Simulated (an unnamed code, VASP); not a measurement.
**Two plane-wave programs on TiO2**

The input INCAR:

```
PREC     = Accurate       # precision mode
ENCUT    = 520            # plane-wave cutoff, eV
EDIFF    = 1E-7           # SCF threshold, eV
ISMEAR   = 0              # smearing method
SIGMA    = 0.01           # smearing width, eV
LREAL    = False          # projectors in reciprocal space
LASPH    = True           # aspherical terms in the spheres
NELM     = 100            # most SCF steps
ALGO     = Normal         # electronic algorithm
ISIF     = 2              # what is computed and relaxed
LWAVE    = False          # write WAVECAR
LCHARG   = False          # write CHGCAR
LDIPOL   = True         
IDIPOL   = 3            
DIPOL    = 0.5 0.5 0.311
GGA      = PE             # functional
NBANDS   = 19             # bands
```

Contents of KPOINTS:

```
Automatic mesh
0
Gamma
  9 9 1
```

Contents of POSCAR:

```
TiO2
1.0
    2.9725861984      0.0000000000      0.0000000000
   -1.4862930992      2.5743351627      0.0000000000
    0.0000000000      0.0000000000     28.9589108368
Ti O
1 2
Direct
    0.0000000000      0.0000000000      0.3107851691
    0.3333333333      0.6666666667      0.3437672042
    0.6666666667      0.3333333333      0.2778031339
```

Input for the unnamed code:

```yaml
crystal:
  lattice:
    - [2.9725861984, 0.0, 0.0]
    - [-1.4862930992, 2.5743351627, 0.0]
    - [0.0, 0.0, 28.9589108368]
  atoms:
    - { symbol: Ti, position: [0.0, 0.0, 0.3107851691] }
    - { symbol: O, position: [0.3333333333, 0.6666666667, 0.3437672042] }
    - { symbol: O, position: [0.6666666667, 0.3333333333, 0.2778031339] }
  periodic: [true, true, false]
kpoints:
  mp_grid: { grid: [9, 9, 1] }
hamiltonian:
  xc: pbe
scf:
  occupations: { method: fixed }
output:
  optics:
    e_range: [0, 16]
    de: 0.05
    sigma: 0.1
    bands: { spectra_wanted_up_to: 16 }
  write_density: true
  write_potential: true
  elf: true
  volumetric_format: npy
```

Alike in both runs: task single point; functional PBE; k mesh 9 × 9 × 1; no spin polarisation.

```csv
,VASP,unnamed code
version,VASP 6.6.1,unnamed code
potentials or method,"VASP PAW PBE potentials, release 64 (Ti_sv, O)","plane waves, PAW"
plane-wave cutoff (eV),520,420
occupations,"gaussian, width 0.01 eV",fixed
valence electrons in the cell,24,24
```

```csv
,VASP,unnamed code,unnamed code less VASP
gap on the k mesh at the Fermi level (eV),2.78,2.81,+0.027
```

The unnamed code's warnings: xc potential rough in thin density.

Time and hardware:

- unnamed code: 6.9 s of wall time on 4 threads of an Arm Neoverse V2, started by `dft run input.yaml --threads 4 --pin off --max-ram 5529MiB --backend cpu --events-out ev --progress --plain --runs-dir out`.

Each time is that of a single run on a host shared with other jobs, which can slow it. A time includes anything else that the run computed. The unnamed code was a development build. These times show the scale of the cost.
